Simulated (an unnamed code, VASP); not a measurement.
**Two plane-wave programs on InGaP2**

INCAR

```
SYSTEM = InGaP2
  ALGO = Normal
  EDIFF = 1E-6
  ENCUT = 500
  GGA = CA
  GGA_COMPAT = .False.
  ISIF = 2
  ISMEAR = 0
  LASPH = .True.
  LCHARG = .False.
  LREAL = .False.
  LWAVE = .False.
  NBANDS = 26
  NELM = 120
  PREC = Accurate
  SIGMA = 0.05
```

The input KPOINTS:

```
k-points
0
Gamma
  12 12 12
  0 0 0
```

File POSCAR:

```
InGaP2
1.0
    1.8395399488      1.0620588845      6.8243434183
   -1.8395399488      1.0620588845      6.8243434183
    0.0000000000     -2.1241177694      6.8243434183
In Ga P
1 1 2
Direct
    0.5007126257      0.5007126257      0.5007126257
    0.0000639492      0.0000639492      0.0000639492
    0.1193631400      0.1193631400      0.1193631400
    0.6298592850      0.6298592850      0.6298592850
```

Input for the unnamed code:

```yaml
crystal:
  lattice:
    - [1.8395399488, 1.0620588845, 6.8243434183]
    - [-1.8395399488, 1.0620588845, 6.8243434183]
    - [0.0, -2.1241177694, 6.8243434183]
  atoms:
    - { symbol: In, position: [0.5007126257, 0.5007126257, 0.5007126257] }
    - { symbol: Ga, position: [6.39492e-05, 6.39492e-05, 6.39492e-05] }
    - { symbol: P, position: [0.11936314, 0.11936314, 0.11936314] }
    - { symbol: P, position: [0.629859285, 0.629859285, 0.629859285] }
kpoints:
  mp_grid: { grid: [12, 12, 12] }
hamiltonian:
  xc: lda
scf:
  occupations: { method: gaussian, width: 0.05 }
  convergence: { dr2_threshold: 1.0e-11 }
  lower_state_search: standard
output:
  forces: true
  eigenvalues: true
  stress: true
```

Alike in both runs: task single point; functional LDA; k mesh 12 × 12 × 12; occupations gaussian, width 0.05 eV; no spin polarisation.

|  | VASP | unnamed code |
| --- | --- | --- |
| version | VASP 6.6.1 | unnamed code |
| potentials or method | VASP PAW LDA potentials, release 64 (In_d, Ga_d, P) | scalar-relativistic, plane waves, PAW |
| plane-wave cutoff (eV) | 500 | 420 |
| valence electrons in the cell | 36 | 36 |

```csv
,VASP,unnamed code,unnamed code less VASP
gap on the k mesh at the Fermi level (eV),0.37,0.37,-0.005
pressure (GPa),12.1,12.0,-0.09
"traceless stress, the component that is largest in VASP (GPa)",-15.62,-15.59,+0.033
rms of the force components (eV/Å),0.799,0.802,+0.0027
```

LDA's correlation is that of Perdew and Zunger in VASP and of Perdew and Wang (1992) in the unnamed code. Atom by atom the forces differ by 0.005 eV/Å (rms over components).

Time and hardware:

- unnamed code: 44 s of wall time on 2 threads of an Intel Xeon at 2.5 GHz (Skylake/Cascade Lake), started by `dft run input.yaml --threads 2 --pin off --max-ram 5120MiB --backend cpu --events-out ev --progress --plain --runs-dir out`.

Each time is that of a single run on a host shared with other jobs, which can slow it. A time includes anything else that the run computed. The unnamed code was a development build.
